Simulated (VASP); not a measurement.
Wanted: the native input for a VASP 6.6.1 run.

| Quantity | Value |
| --- | --- |
| Task | single point |
| Functional | PBE |
| Potentials or basis | VASP PAW PBE potentials, release 64 (Li_sv, F) |
| Cutoff | 750 eV |
| k mesh | 8 × 8 × 6 |
| Occupations | gaussian, width 0.02 eV |
| Spin | no spin polarisation |
| Dipole correction | no |
| Further INCAR settings | ALGO = Normal; EDIFF = 1e-06; NBANDS = 18 |

The structure of LiF lies in POSCAR:

```
LiF
1.0
    2.8758975136      0.0000000000      0.0000000000
    0.0000000000      2.8758975136      0.0000000000
    0.0000000000      0.0000000000      4.0671332903
Li F
2 2
Direct
    0.0000000000      0.0000000000      0.0000000000
    0.5000000000      0.5000000000      0.5000000000
    0.5000000000      0.5000000000      0.0000000000
    0.0000000000      0.0000000000      0.5000000000
```

These files were run (other wordings do the same):

INCAR

```
SYSTEM = LiF
  ALGO = Normal
  EDIFF = 1E-6
  ENCUT = 750
  GGA = PE
  GGA_COMPAT = .FALSE.
  ISIF = 2
  ISMEAR = 0
  LASPH = .TRUE.
  LCHARG = .FALSE.
  LREAL = .FALSE.
  LWAVE = .FALSE.
  NBANDS = 18
  NELM = 120
  PREC = Accurate
  SIGMA = 0.02
```

KPOINTS

```
k-points
0
G
  8 8 6
  0 0 0
```

Potentials or basis: VASP PAW PBE potentials, release 64 (Li_sv, F).

Run with:

```console
$ cat potpaw_PBE.64/Li_sv/POTCAR potpaw_PBE.64/F/POTCAR > POTCAR
$ mpirun -np 1 vasp_std > vasp.out
```

It gave:

| Quantity | Value |
| --- | --- |
| Pressure | -0.7 GPa |
| Band gap on the k mesh | 8.82 eV |

It took 52 s on 1 thread of Intel Xeon 8481C, with other jobs on the host, peak memory 0.19 GiB.
